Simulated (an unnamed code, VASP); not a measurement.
RuS3: VASP beside the unnamed code

```
CELL_PARAMETERS angstrom
4.82526 0.00000 -0.00127
0.00000 3.44574 0.00000
-1.13528 0.00000 8.44327
ATOMIC_POSITIONS crystal
Ru 0.28888 0.75000 0.66054
Ru 0.71112 0.25000 0.33946
S 0.88933 0.75000 0.17971
S 0.11067 0.25000 0.82029
S 0.24278 0.25000 0.46880
S 0.75722 0.75000 0.53120
S 0.54193 0.25000 0.81927
S 0.45807 0.75000 0.18073
```

Alike in both runs: functional PBEsol; k mesh 4 × 6 × 4; occupations gaussian, width 0.1 eV; no spin polarisation.

The unnamed code relaxed the structure, and its values are those at the end. VASP's run is a single point on that final structure, the one shown.

```csv
,VASP,unnamed code
version,VASP 6.6.1,unnamed code
potentials or method,"VASP PAW PBE potentials, release 64 (Ru_pv, S), cutoff 520 eV","scalar-relativistic, plane waves, PAW"
valence electrons in the cell,64,68
```

```csv
,VASP,unnamed code,unnamed code less VASP
gap on the k mesh at the Fermi level (eV),none,none,-
pressure (GPa),-0.4,-0.2,+0.19
rms of the force components (eV/Å),0.045,0.016,-0.0290
```

VASP's potentials were made for PBE, not for PBEsol. A gap of «none» marks a metal or a gap that the smearing closes. VASP's potentials hold 64 valence electrons a cell and the unnamed code's 68, so a difference there can come from the potentials and not from the codes.

Cost of the runs:

|  | VASP | unnamed code |
| --- | --- | --- |
| wall time | not given | 78 s |
| run on | 1 core | 2 threads |
| processor | AMD EPYC 9755 | Intel Xeon at 2.5 GHz (Skylake/Cascade Lake) |
| launch command | `mpirun -np 1 vasp_std > vasp.out` | `dft run input.yaml --threads 2 --pin off --max-ram 5120MiB --backend cpu --events-out ev --progress --plain --runs-dir out` |

Each run was timed once on a shared host, so it is rough. The unnamed code's time covers its whole relaxation, of 5 steps. The unnamed code was a development build.
